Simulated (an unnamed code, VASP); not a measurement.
**One calculation of CdInC4N4, two programs**

The input INCAR:

```
SYSTEM = CdInC4N4
PREC = Accurate
ENCUT = 600
EDIFF = 1E-7
ISMEAR = 0
SIGMA = 0.1
LREAL = .False.
LASPH = .True.
NELM = 60
ALGO = Normal
ISIF = 3
LWAVE = .False.
LCHARG = .False.
GGA = PE
IBRION = 2
NSW = 90
EDIFFG = -0.04
```

File KPOINTS:

```
regular mesh
0
Gamma
  4 4 4
  0 0 0
```

POSCAR

```
CdInC4N4
1.0
    6.0835397900      0.0000000000      0.0000000000
    0.0000000000      6.0835397900      0.0000000000
    0.0000000000      0.0000000000      6.0835397900
Cd In C N
1 1 4 4
Direct
    0.5000000000      0.5000000000      0.5000000000
    0.0000000000      0.0000000000      0.0000000000
    0.1899022500      0.1899022500      0.1899022500
    0.1899022500      0.8100977500      0.8100977500
    0.8100977500      0.1899022500      0.8100977500
    0.8100977500      0.8100977500      0.1899022500
    0.3009395500      0.3009395500      0.3009395500
    0.3009395500      0.6990604500      0.6990604500
    0.6990604500      0.3009395500      0.6990604500
    0.6990604500      0.6990604500      0.3009395500
```

Input for the unnamed code:

```yaml
crystal:
  lattice:
    - [6.08353979, 0.0, 0.0]
    - [0.0, 6.08353979, 0.0]
    - [0.0, 0.0, 6.08353979]
  atoms:
    - { symbol: Cd, position: [0.5, 0.5, 0.5] }
    - { symbol: In, position: [0.0, 0.0, 0.0] }
    - { symbol: C, position: [0.18990225, 0.18990225, 0.18990225] }
    - { symbol: C, position: [0.18990225, 0.81009775, 0.81009775] }
    - { symbol: C, position: [0.81009775, 0.18990225, 0.81009775] }
    - { symbol: C, position: [0.81009775, 0.81009775, 0.18990225] }
    - { symbol: "N", position: [0.30093955, 0.30093955, 0.30093955] }
    - { symbol: "N", position: [0.30093955, 0.69906045, 0.69906045] }
    - { symbol: "N", position: [0.69906045, 0.30093955, 0.69906045] }
    - { symbol: "N", position: [0.69906045, 0.69906045, 0.30093955] }
basis:
  ecutwfc: 420
kpoints:
  mp_grid: { grid: [4, 4, 4] }
hamiltonian:
  xc: pbe
scf:
  occupations: { method: gaussian, width: 0.1 }
  lower_state_search: "off"
output:
  forces: true
  stress: true
  eigenvalues: true
relax:
  adjacent_minimum: "off"
  f_tol: 0.04
  max_steps: 70
  cell: { stress_tol: 0.4 }
```

Alike in both runs: task relaxation of cell and atoms; functional PBE; k mesh 4 × 4 × 4; occupations gaussian, width 0.1 eV; no spin polarisation.

|  | VASP | unnamed code |
| --- | --- | --- |
| version | VASP 6.6.1 | unnamed code |
| potentials or method | VASP PAW PBE potentials, release 64 (Cd, In_d, C, N), cutoff 600 eV | scalar-relativistic, plane waves, PAW |
| valence electrons in the cell | 61 | 69 |

VASP gave:

- gap on the k mesh at the Fermi level, each at its own relaxed structure (eV): none
- relaxed volume (Å³/atom): 26.15
- relaxed length of the cell vector where the two differ most in proportion (Å): 6.395

**Question.** Which values does the unnamed code return?

**Answer.** gap on the k mesh at the Fermi level, each at its own relaxed structure (eV): none; relaxed volume (Å³/atom): 25.98; relaxed length of the cell vector where the two differ most in proportion (Å): 6.381.

A gap of «none» marks a metal or a gap that the smearing closes. VASP's potentials hold 61 valence electrons a cell and the unnamed code's 69, so a difference there can come from the potentials and not from the codes.

Noted on VASP's run: the standard files for N, O and F lose accuracy on very short bonds; the volume moved by over 15 %.

Run times:

- unnamed code: 42 s of wall time on 1 thread of an Intel Xeon Platinum 8488C (Sapphire Rapids), started by `dft run input.yaml --threads 1 --pin off --max-ram 2560MiB --backend cpu --events-out ev --progress --plain --runs-dir out`.

Each run was timed once on a shared host, so it is rough. The unnamed code's time covers its whole relaxation, of 6 steps. The unnamed code was a development build.
